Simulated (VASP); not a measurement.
# Al7GaO12 (P1) in VASP: a series of runs

The runs below take Al7GaO12 through single point, with PBEsol.

All numbers are computed with VASP 6.6.1; they aren't measurements. Logs are shortened: lines on timing, memory, paths and dates and some standing lists are left out, and cuts for length are marked.

### Step 1. The cell of the first run

The typed cell holds 120 atoms: a = 11.869 Å, b = 8.795 Å, c = 11.312 Å, α = 90.00°, β = 104.02°, γ = 90.00°.

### Step 2. Single point, PBEsol

INCAR

```
PREC = Accurate ; ENCUT = 520
EDIFF = 1E-6 ; ISMEAR = -1
SIGMA = 0.05 ; LREAL = Auto
LASPH = T ; NELM = 60
ALGO = Normal ; ISIF = 2
LWAVE = F ; LCHARG = F
GGA = PS ; NBANDS = 384
ISYM = 0 ; LUSENCCL = F
```

KPOINTS

```
Automatic mesh
0
Gamma
  1 1 1
  0.25 0.25 0.25
```

POSCAR

```
Al7GaO12
1.0
   11.8690720044      0.0000000000     -0.0260430576
    0.0000000000      8.7947115351      0.0000000000
   -2.7171102719      0.0000000000     10.9805289259
Al O Ga
42 72 6
Direct
    0.4064430000      0.1677090000      0.1004850000
    0.4093320000      0.1662260000      0.6018120000
    0.4078950000      0.4996980000      0.1012650000
    0.4095320000      0.4996030000      0.6019380000
    0.4060180000      0.8313770000      0.1007820000
    0.4097950000      0.8328490000      0.6016360000
[... 112 lines left out ...]
    0.6562750000      0.0003870000      0.1566070000
    0.5891500000      0.8320380000      0.8966400000
```

Potentials or basis: VASP PAW PBE potentials, release 64 (Al, O, Ga_d).

Started as:

```bash
> cat potpaw_PBE.64/Al/POTCAR potpaw_PBE.64/O/POTCAR potpaw_PBE.64/Ga_d/POTCAR > POTCAR
> mpirun -np 1 vasp_std > vasp.out
```

OUTCAR:

```text
PREC = Accurate
   ENCUT = 520
   EDIFF = 1E-6
   ISMEAR = -1
   LREAL = Auto
   LASPH = T
   NELM = 60
   ISIF = 2
   GGA = PS
   ISYM = 0

 ion  position               nearest neighbor table
   1  0.406  0.168  0.100-  85 1.76  44 1.76  87 1.77  49 1.80   3 2.92   5 2.96   7 3.17  29 3.20
                            27 3.21  22 3.24  28 3.33  26 3.34
   2  0.409  0.166  0.602-  88 1.76  43 1.77  86 1.77  50 1.81   4 2.93   6 2.93   8 3.18  21 3.20
                            23 3.21  28 3.21  26 3.21  29 3.34  27 3.35
   3  0.408  0.500  0.101-  46 1.77  87 1.77  89 1.77  51 1.81   5 2.92   1 2.92   9 3.19  29 3.21
                            31 3.21  24 3.21  22 3.21  28 3.34  30 3.34
   4  0.410  0.500  0.602-  88 1.77  45 1.77  90 1.77  52 1.80   6 2.93   2 2.93  10 3.18  23 3.21
                            30 3.21  28 3.21  25 3.21  29 3.34  31 3.34
   5  0.406  0.831  0.101-  85 1.76  48 1.77  89 1.77  53 1.81   3 2.92   1 2.96  11 3.18  31 3.21
                            27 3.21  24 3.24  30 3.33  26 3.34
   6  0.410  0.833  0.602-  90 1.76  86 1.76  47 1.76  54 1.81   4 2.93   2 2.93  12 3.18  21 3.20
                            30 3.21  25 3.21  26 3.21  31 3.35  27 3.36
   7  0.158  0.165  0.160-  63 1.88 109 1.88  61 1.88  49 1.95  75 1.99  73 2.00  11 2.92   9 2.94
                            26 2.99  28 3.01   1 3.17  16 3.21  14 3.22  17 3.23  13 3.34
   8  0.160  0.166  0.659- 110 1.86  64 1.88  62 1.88  50 1.93  76 1.99  74 2.00  12 2.93  10 2.94
                            27 2.97  29 2.99   2 3.18  13 3.22  18 3.25  14 3.35
   9  0.159  0.500  0.161-  65 1.87  63 1.88 111 1.88  51 1.95  75 1.98  77 2.00  11 2.94   7 2.94
[... 125 lines left out ...]
 101  0.666  0.826  0.057- 120 1.82  24 1.86 119 1.92
 102  0.660  0.833  0.554-  36 1.76  25 1.88  21 1.88
 103  0.673  0.173  0.284-  32 1.80  37 1.93  22 1.99 119 2.07
 104  0.672  0.167  0.782-  33 1.80  38 1.94  23 2.00  21 2.02
 105  0.673  0.499  0.283-  34 1.81  39 1.95  24 1.98  22 2.00
 106  0.672  0.500  0.783-  35 1.81  40 1.92  23 2.02  25 2.02
 107  0.673  0.827  0.285-  36 1.80  41 1.94  24 1.98 119 2.08
 108  0.674  0.832  0.778- 120 1.86  42 1.93  25 1.98  21 1.99
 109  0.995  0.167  0.128-  17 1.77  16 1.77   7 1.88
 110  0.999  0.173  0.629-  18 1.76 118 1.84   8 1.86
 111  0.995  0.500  0.127-  17 1.77  19 1.77   9 1.88
 112  0.996  0.499  0.628-  18 1.76  20 1.77  10 1.88
 113  0.995  0.832  0.128-  16 1.77  19 1.77  11 1.88
 114  0.999  0.827  0.629-  20 1.76 118 1.84  12 1.86
 115  0.090  0.333  0.399-  64 1.82  57 1.83  55 1.83  75 1.86  13 2.94  15 2.94
 116  0.091  0.331  0.898-  63 1.82  58 1.82  56 1.83  76 1.86  14 2.92
 117  0.091  0.668  0.898-  58 1.82  65 1.83  60 1.83  78 1.87  14 2.92
 118  0.909  1.000  0.602-  67 1.83 114 1.84 110 1.84  80 1.87  18 2.94  20 2.95
 119  0.656  0.000  0.157- 101 1.92  85 1.93  97 1.93  79 2.01 103 2.07 107 2.08  22 2.94  24 2.96
                            37 3.01  41 3.03
 120  0.589  0.832  0.897- 101 1.82  96 1.83  92 1.83 108 1.86  35 2.93  33 2.96

IMPORTANT INFORMATION: All symmetrisations will be switched off!
NOSYMM: (Re-)initialisation of all symmetry stuff for point group C_1.

----------------------------------------------------------------------------------------

                                     Primitive cell
[... 290 lines left out ...]
   GGA     = PS    functional components
   LHFCALC =     F    Hartree Fock is set to
   AEXX    =    0.0000 exact exchange contribution
   IVDW    =     0    specifies the selected vdW correction
   LEPSILON=     F    determine dielectric tensor
   LRPA    =     F    only Hartree local field effects (RPA)
 non-spin polarized calculation
  energy-cutoff  :      520.00
  volume of cell :     1145.58
 maximum number of plane-waves:     30838
 NGX is ok and might be reduce to    90

 number of electron     636.0000058 magnetization

 Free energy of the ion-electron system (eV)
  ---------------------------------------------------
  ext. energy  EPLUGINS =         0.00000000
  ---------------------------------------------------
  free energy    TOTEN  =      -917.91075021 eV

  energy without entropy =     -917.91075021  energy(sigma->0) =     -917.91075021

 E-fermi :   6.3251     XC(G=0): -11.4273

 val. band max:        5.0531282318   @ k =  -0.2500   0.2500  -0.2500
 cond. band min:       9.8664716414   @ k =  -0.2500   0.2500  -0.2500
 fundamental gap:      4.8133434096
 Fermi energy:         6.3250838512

 k-point     1 :       0.2500    0.2500    0.2500
  band No.  band energies     occupation
      1     -13.8883      2.00000
      2     -13.7327      2.00000
      3     -13.7112      2.00000
      4     -13.5037      2.00000
      5     -13.4548      2.00000
      6     -13.3180      2.00000
[... 322 lines left out ...]
    329      12.0188      0.00000
    330      12.0437      0.00000

 k-point     2 :      -0.2500    0.2500   -0.2500
  band No.  band energies     occupation
      1     -13.8884      2.00000
      2     -13.7327      2.00000
      3     -13.7108      2.00000
      4     -13.5051      2.00000
      5     -13.4536      2.00000
      6     -13.3189      2.00000
[... 322 lines left out ...]
    329      12.0055      0.00000
    330      12.0494      0.00000
 [bands above 330 left out]

------------------------ aborting loop because EDIFF is reached ----------------------------------------

  FORCE on cell =-STRESS in cart. coord.  units (eV):
  Direction    XX          YY          ZZ          XY          YZ          ZX
  --------------------------------------------------------------------------------------
  -------------------------------------------------------------------------------------
  Total        0.6312120      1.6943217      1.2119994      0.0198450     -0.0215802     -0.3963382
  in kB        0.8827955      2.3696309      1.6950684      0.0277546     -0.0301814     -0.5543075
  external PRESSURE =       1.6491649 kB  Pullay stress =       0.0000000 kB

 VOLUME and BASIS-vectors are now :
 -----------------------------------------------------------------------------
  energy-cutoff  :      520.00
  volume of cell :     1145.58
      direct lattice vectors                 reciprocal lattice vectors
    11.869072004  0.000000000 -0.026043058     0.084298355 -0.000000000  0.020859462
     0.000000000  8.794711535  0.000000000    -0.000000000  0.113704696 -0.000000000
    -2.717110272  0.000000000 10.980528926     0.000199935 -0.000000000  0.091119768

 POSITION                                       TOTAL-FORCE (eV/Angst)
 -----------------------------------------------------------------------------------
      4.55107      1.47495      1.09279        -0.033537     -0.006533      0.023405
      3.22320      1.46191      6.59755        -0.031158     -0.007210     -0.007385
      4.56619      4.39470      1.10132        -0.027586     -0.001505      0.024014
      3.22523      4.39386      6.59893        -0.027477      0.006826     -0.000566
      4.54522      7.31172      1.09607        -0.028285      0.010026      0.020070
      3.22918      7.32467      6.59561        -0.032320      0.014306     -0.000771
[... 112 lines left out ...]
      7.36386      0.00340      1.70254        -0.002280     -0.001922      0.001844
      4.55639      7.31753      9.83024         0.003994      0.008511      0.001762
 -----------------------------------------------------------------------------------
    total drift:                               -0.006983      0.000959     -0.021988

  FREE ENERGIE OF THE ION-ELECTRON SYSTEM (eV)
  ---------------------------------------------------
  free  energy   TOTEN  =      -917.9107502091 eV

  energy  without entropy=     -917.9107502091  energy(sigma->0) =     -917.91075021
```

OSZICAR:

```text
N       E                     dE             d eps       ncg     rms          rms(c)
DAV:   1     0.854632466484E+04    0.85463E+04   -0.26748E+05  1536   0.188E+03
DAV:   2     0.606673279477E+03   -0.79397E+04   -0.75023E+04  1776   0.522E+02
DAV:   3    -0.897813490022E+03   -0.15045E+04   -0.14492E+04  1920   0.219E+02
DAV:   4    -0.101638638779E+04   -0.11857E+03   -0.11755E+03  2264   0.655E+01
DAV:   5    -0.102003243835E+04   -0.36461E+01   -0.36264E+01  2016   0.124E+01    0.601E+01
DAV:   6    -0.918051508536E+03    0.10198E+03   -0.42934E+02  2464   0.536E+01    0.208E+01
DAV:   7    -0.918535214634E+03   -0.48371E+00   -0.24545E+01  1880   0.891E+00    0.123E+01
DAV:   8    -0.917937309401E+03    0.59791E+00   -0.25472E+00  2200   0.413E+00    0.273E+00
DAV:   9    -0.917897416512E+03    0.39893E-01   -0.49088E-01  2160   0.200E+00    0.108E+00
DAV:  10    -0.917914334636E+03   -0.16918E-01   -0.17836E-01  2336   0.125E+00    0.705E-01
DAV:  11    -0.917910581023E+03    0.37536E-02   -0.29245E-02  2168   0.626E-01    0.378E-01
DAV:  12    -0.917910671454E+03   -0.90432E-04   -0.13089E-02  2288   0.378E-01    0.132E-01
DAV:  13    -0.917910726842E+03   -0.55388E-04   -0.17255E-03  2080   0.161E-01    0.582E-02
DAV:  14    -0.917910748688E+03   -0.21846E-04   -0.95845E-04  2168   0.841E-02    0.262E-02
DAV:  15    -0.917910750949E+03   -0.22602E-05   -0.21974E-04  2504   0.556E-02    0.203E-02
DAV:  16    -0.917910750493E+03    0.45584E-06   -0.93414E-05  2432   0.246E-02    0.882E-03
DAV:  17    -0.917910750349E+03    0.14384E-06   -0.17731E-05  2072   0.126E-02    0.421E-03
DAV:  18    -0.917910750209E+03    0.13974E-06   -0.23984E-06  1152   0.708E-03
   1 F= -.91791075E+03 E0= -.91791075E+03  d E =-.270966E-10
```

stdout:

```text
Offloading initialized ...    1 GPUs detected
 POSCAR found type information on POSCAR AlO Ga
 POSCAR found :  3 types and     120 ions
 scaLAPACK will be used selectively (only on CPU)
 -----------------------------------------------------------------------------
|                                                                             |
|                                                                             |
|     You enforced a specific xc type in the INCAR file but a different       |
|     I HOPE YOU KNOW WHAT YOU ARE DOING!                                     |
|                                                                             |
 -----------------------------------------------------------------------------

 LDA part: xc-table for (Slater+PW92), standard interpolation
 POSCAR, INCAR and KPOINTS ok, starting setup
 FFT: planning ... GRIDC
 FFT: planning ... GRID_SOFT
 FFT: planning ... GRID
 WAVECAR not read
 entering main loop
```

It took 2.7 min on 1 × NVIDIA H100 80GB with 1 thread of AMD EPYC 7R13 (Zen 3), shared host; peak memory 2.1 GiB.

What came out:

- Free energy: -917.9108 eV
- Pressure: 0.2 GPa
- Largest force: 0.044 eV/Å
- Band gap on the k mesh: 4.81 eV

Forces in eV/Å, atoms in the order of the input:
```
Al  -0.034 -0.007  0.023
Al  -0.031 -0.007 -0.007
Al  -0.028 -0.002  0.024
Al  -0.027  0.007 -0.001
Al  -0.028  0.010  0.020
Al  -0.032  0.014 -0.001
Al  -0.006 -0.006  0.019
Al  -0.009  0.000 -0.010
Al  -0.008  0.002  0.027
Al  -0.012 -0.005 -0.004
Al  -0.008  0.010  0.017
Al  -0.013  0.011 -0.007
Al   0.018  0.003 -0.013
Al   0.026 -0.002 -0.012
Al   0.012 -0.004 -0.023
Al  -0.003  0.006  0.037
Al   0.001  0.000  0.038
Al   0.000 -0.005 -0.006
Al  -0.002  0.007  0.026
Al  -0.003  0.008 -0.001
Al   0.006 -0.003 -0.002
Al   0.009 -0.006  0.032
Al   0.006 -0.002  0.000
Al   0.009  0.000  0.024
Al   0.004  0.003  0.006
Al  -0.020  0.005 -0.019
Al  -0.011 -0.001 -0.014
Al  -0.021 -0.004 -0.015
Al  -0.022 -0.001 -0.018
Al  -0.014 -0.001 -0.018
Al  -0.011  0.005 -0.017
Al   0.023 -0.006 -0.022
Al   0.020 -0.015 -0.006
Al   0.025  0.002 -0.020
Al   0.016  0.012 -0.006
Al   0.021  0.009 -0.021
Al   0.010 -0.010 -0.001
Al   0.021 -0.008 -0.010
Al   0.006 -0.002  0.007
Al   0.024  0.006  0.001
Al   0.016  0.006  0.005
Al   0.015  0.003 -0.004
O    0.001 -0.003 -0.011
O   -0.002  0.002 -0.021
O    0.006  0.001 -0.008
O    0.002  0.000 -0.017
O    0.000 -0.003 -0.010
O    0.005 -0.005 -0.019
O    0.003  0.004  0.005
O    0.001  0.001  0.020
O    0.011  0.004  0.001
O    0.001  0.000  0.014
O    0.005 -0.001  0.002
O    0.003  0.001  0.019
O   -0.030  0.020 -0.018
O   -0.034  0.016 -0.016
O   -0.027 -0.010 -0.007
O   -0.016  0.003 -0.014
O   -0.037 -0.005 -0.013
O   -0.033 -0.010 -0.015
O    0.007 -0.001  0.012
O    0.008 -0.004  0.035
O    0.010 -0.004 -0.011
O    0.002  0.003  0.010
O    0.008  0.000 -0.003
O    0.010  0.000  0.031
O   -0.004  0.002  0.004
O   -0.011  0.003 -0.026
O   -0.010  0.004 -0.016
O   -0.012  0.002 -0.027
O   -0.013 -0.008 -0.021
O   -0.006 -0.004 -0.027
O    0.019 -0.002 -0.009
O    0.015 -0.001  0.001
O    0.013  0.002 -0.007
O    0.006 -0.001 -0.005
O    0.012 -0.002 -0.008
O    0.012 -0.003 -0.012
O    0.002 -0.001  0.010
O   -0.016  0.001  0.015
O   -0.014  0.003  0.000
O   -0.023 -0.001  0.011
O   -0.015  0.003 -0.001
O   -0.021 -0.008  0.013
O    0.013  0.001 -0.001
O    0.042  0.000  0.013
O    0.035  0.002  0.001
O    0.038  0.002  0.014
O    0.039 -0.003 -0.002
O    0.039 -0.004  0.012
O   -0.024 -0.006 -0.003
O   -0.024 -0.016 -0.003
O   -0.026 -0.002 -0.004
O   -0.025  0.002 -0.002
O   -0.029 -0.001 -0.003
O   -0.017  0.009 -0.001
O    0.003  0.025 -0.005
O    0.003  0.000  0.027
O   -0.001 -0.001  0.005
O    0.004  0.003  0.029
O   -0.001 -0.016 -0.011
O    0.001 -0.004  0.028
O    0.003  0.018  0.000
O   -0.002  0.007 -0.007
O   -0.002  0.001 -0.014
O    0.000 -0.003 -0.007
O    0.004 -0.025  0.004
O    0.005 -0.008 -0.005
O    0.018 -0.002  0.004
O    0.019 -0.016  0.019
O    0.023 -0.006  0.004
O    0.027  0.002  0.021
O    0.023 -0.007  0.001
O    0.020  0.002  0.017
Ga  -0.005  0.001 -0.009
Ga   0.011  0.003  0.001
Ga  -0.001 -0.002  0.004
Ga   0.007  0.004 -0.018
Ga  -0.002 -0.002  0.002
Ga   0.004  0.009  0.002
```

Levels at points of the mesh, in eV from the valence-band top:
```tsv
k point	band 314	band 315	band 316	band 317	band 318	band 319	band 320	band 321	band 322	band 323
(0.25, 0.25, 0.25)	-0.22	-0.20	-0.17	-0.15	0.00	4.82	5.41	5.66	5.95	6.23
```

Caveat: the PAW data sets were made with another functional, which shifts forces and pressure a little; a shifted mesh leaves out Γ, where band edges can lie.

[end of part 1 of 2]
